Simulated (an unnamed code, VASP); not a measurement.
**BiS in VASP and in the unnamed code**

The input POSCAR:

```
BiS
1.0
    2.1092708700      1.2177881000      3.5004874800
   -2.1092708700      1.2177881000      3.5004874800
    0.0000000000     -2.4355762100      3.5004874800
Bi S
1 1
Direct
    0.0000000000      0.0000000000      0.0000000000
    0.5000000000      0.5000000000      0.5000000000
```

Contents of INCAR.step1:

```
SYSTEM = BiS
ALGO = Normal
EDIFF = 1E-5
ENCUT = 520
GGA = PE
ISIF = 2
ISMEAR = -1
LASPH = .TRUE.
LREAL = .FALSE.
LWAVE = .TRUE.
NBANDS = 18
NELM = 60
PREC = Accurate
SIGMA = 0.05
```

File INCAR.step2:

```
SYSTEM = BiS
AEXX = 0.2
AGGAC = 0.81
AGGAX = 0.72
ALDAC = 0.19
ALGO = Normal
EDIFF = 1E-7
ENCUT = 520
GGA = B3
ISIF = 2
ISMEAR = -1
ISTART = 1
LASPH = .TRUE.
LCHARG = .TRUE.
LELF = .TRUE.
LHFCALC = .TRUE.
LREAL = .FALSE.
LVHAR = .TRUE.
LWAVE = .FALSE.
NBANDS = 18
NELM = 60
PREC = Accurate
PRECFOCK = Normal
SIGMA = 0.05
```

The input KPOINTS:

```
k-points
0
G
  4 4 4
  0 0 0
```

File input:

```
crystal:
  lattice:
    - [2.10927087, 1.2177881, 3.50048748]
    - [-2.10927087, 1.2177881, 3.50048748]
    - [0.0, -2.43557621, 3.50048748]
  atoms:
    - { symbol: Bi, position: [0.0, 0.0, 0.0] }
    - { symbol: S, position: [0.5, 0.5, 0.5] }
hamiltonian:
  xc: b3lyp
  pseudopotentials: { kind: paw }
kpoints:
  mp_grid: { grid: [4, 4, 4] }
scf:
  occupations: { method: fermi_dirac, width: 0.05 }
output:
  forces: true
  stress: true
  eigenvalues: true
  write_density: true
  write_potential: true
  elf: true
  volumetric_format: npy
```

Alike in both runs: task single point; functional B3LYP; k mesh 4 × 4 × 4; occupations fermi-dirac, width 0.05 eV; no spin polarisation.

```csv
,VASP,unnamed code
version,VASP 6.6.1,unnamed code
potentials or method,"VASP PAW PBE potentials, release 64 (Bi_d, S)",unnamed-code PAW
plane-wave cutoff (eV),520,420
valence electrons in the cell,21,21
```

|  | VASP | unnamed code | unnamed code less VASP |
| --- | --- | --- | --- |
| gap on the k mesh at the Fermi level (eV) | none | none | - |
| pressure (GPa) | 0.4 | 0.5 | +0.06 |

VASP's potentials were made for PBE, not for B3LYP. A gap of «none» marks a metal or a gap that the smearing closes.

The k mesh is coarse, so the values compare programs but aren't converged. Spin-orbit coupling is off throughout.

Time and hardware:

|  | VASP | unnamed code |
| --- | --- | --- |
| wall time | not given | 8.7 s |
| run on | 1 core | 2 threads |
| processor | Intel Xeon Platinum 8259CL (Skylake/Cascade Lake) | AMD EPYC 7R13 (Zen 3) |
| GPUs | none | 1 NVIDIA H100 GPU |
| launch command | `mpirun -np 1 vasp_std > vasp.out` | not recorded |

Each run was timed once on a shared host, so it is rough. A run may also have computed things that aren't shown. The unnamed code was a development build. These times show the scale of the cost.
